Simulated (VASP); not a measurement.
Input of a VASP 6.6.1 run:

File INCAR:

```
SYSTEM = PbCSeS4
  ALGO = Normal
  EDIFF = 1E-7
  ENCUT = 520
  GGA = PE
  ISIF = 2
  ISMEAR = -1
  ISPIN = 2
  LASPH = .TRUE.
  LCHARG = .FALSE.
  LORBIT = 11
  LREAL = .FALSE.
  LWAVE = .FALSE.
  MAGMOM = -0.02 0.48 0.66 0.69 0.19 1.34 -0.71
  NBANDS = 37
  NELECT = 49.0
  NELM = 150
  PREC = Accurate
  SIGMA = 0.1
```

Contents of KPOINTS:

```
Automatic mesh
0
Gamma
  4 2 3
  0.5 0 0
```

POSCAR

```
PbCSeS4
1.0
   -0.0021670000     -0.0021900000      4.5867850000
    6.0926920000     -6.2248970000      2.2934230000
    5.7092790000      5.8393190000     -2.2991680000
Pb S C Se
1 4 1 1
Direct
    0.9783060000      0.9817620000      0.0064220000
    0.4213760000      0.0173820000      0.2612930000
    0.5536080000      0.2680660000      0.9862150000
    0.1333410000      0.9725990000      0.7099790000
    0.8610140000      0.7276590000      0.0084580000
    0.7508510000      0.4955350000      0.4912260000
    0.1030650000      0.4538200000      0.2664700000
```

Potentials or basis: VASP PAW PBE potentials, release 64 (Pb_d, S, C, Se).

Launch:

```console
$ cat potpaw_PBE.64/Pb_d/POTCAR potpaw_PBE.64/S/POTCAR potpaw_PBE.64/C/POTCAR potpaw_PBE.64/Se/POTCAR > POTCAR
$ mpirun -np 1 vasp_std > vasp.out
```

(1) Estimate the largest force.

(2) What does it give for the net moment?

Results:

(1) 1.980 eV/Å.

(2) 3.02 μB per cell.

Caveat: the k points lie up to 0.37 Å⁻¹ apart; the cell carries a net charge on a neutralising background, which shifts energy and pressure.

Cost: the PBE single point behind this (7 atoms in its input) needed 4.8 min of wall time on one MPI rank of Intel Xeon 6975P-C (Granite Rapids). The host was shared with other jobs.
